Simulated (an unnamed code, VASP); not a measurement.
# SiSO: VASP beside the unnamed code

```xyz
3
Lattice="2.9345 0.0000 0.0000 -1.4672 2.5413 0.0000 0.0000 0.0000 28.7492" Properties=species:S:1:pos:R:3 pbc="T T T"
Si    0.0000    1.6942    9.1555
O     1.4672    0.8471   10.1701
S     1.4672    0.8471    7.6744
```

Alike in both runs: task single point; functional PBE; k mesh 12 × 12 × 1; occupations fermi-dirac, width 0.02 eV; no spin polarisation.

|  | VASP | unnamed code |
| --- | --- | --- |
| version | VASP 6.6.1 | unnamed code |
| potentials or method | VASP PAW PBE potentials, release 64 (Si, O_h, S) | plane waves, PAW |
| plane-wave cutoff (eV) | 910 | 420 |
| valence electrons in the cell | 16 | 16 |

The unnamed code gave:

* rms of the force components (eV/Å): 0.231

Q: Which values does VASP return?

A: rms of the force components (eV/Å): 0.219.

Atom by atom the forces differ by 0.030 eV/Å (rms over components). With one functional, cell and mesh, what is left measures potentials, basis and numerics.

Noted on VASP's run: the cutoff is under 1.25 times that of the potentials, so the pressure is a little rough.

How long it took:

- unnamed code: 4.9 s of wall time on 2 threads of an Arm Neoverse V1, started by `dft run input.yaml --threads 2 --pin off --max-ram 2764MiB --backend cpu --events-out ev --progress --plain --runs-dir out`.

Each time is that of a single run on a host shared with other jobs, which can slow it. A time includes anything else that the run computed. The unnamed code was a development build. These times show the scale of the cost.
